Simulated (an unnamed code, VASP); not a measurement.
MgI2 in VASP and in the unnamed code

```
I Mg
1.0
     4.08405    0.00000    0.00000
    -2.04202    3.53689    0.00000
     0.00000    0.00000    6.78702
I Mg
2 1
Direct
  0.66667 0.33333 0.75000
  0.33333 0.66667 0.25000
  0.00000 0.00000 0.00000
```

Alike in both runs: task single point; functional LDA; k mesh 8 × 8 × 4; occupations fermi-dirac, width 0.05 eV; no spin polarisation.

```csv
,VASP,unnamed code
version,VASP 6.6.1,unnamed code
potentials or method,"VASP PAW LDA potentials, release 64 (I, Mg)",unnamed-code PAW
plane-wave cutoff (eV),520,420
valence electrons in the cell,16,44
```

|  | VASP | unnamed code | unnamed code less VASP |
| --- | --- | --- | --- |
| gap on the k mesh at the Fermi level (eV) | 3.36 | 3.37 | +0.015 |
| least direct gap on the mesh (eV) | 3.55 | 3.54 | -0.012 |
| pressure (GPa) | -1.0 | -0.8 | +0.11 |
| traceless stress, the component that is largest in VASP (GPa) | -0.39 | -0.41 | -0.017 |
| rms of the force components (eV/Å) | 0.101 | 0.096 | -0.0054 |

LDA's correlation is that of Perdew and Zunger in VASP and of Perdew and Wang (1992) in the unnamed code. Atom by atom the forces differ by 0.005 eV/Å (rms over components). VASP's potentials hold 16 valence electrons a cell and the unnamed code's 44, so a difference there can come from the potentials and not from the codes.

Neither program's run includes spin-orbit coupling.

Run times:

- unnamed code: 13 s of wall time on 2 threads of an Intel Xeon at 2.5 GHz (Skylake/Cascade Lake), started by `dft run input.yaml --threads 2 --pin off --max-ram 5632MiB --backend cpu --events-out ev --progress --plain --runs-dir out`.

Each run was timed once on a shared host, so it is rough. A run may also have computed things that aren't shown. The unnamed code was a development build. These times show the scale of the cost.
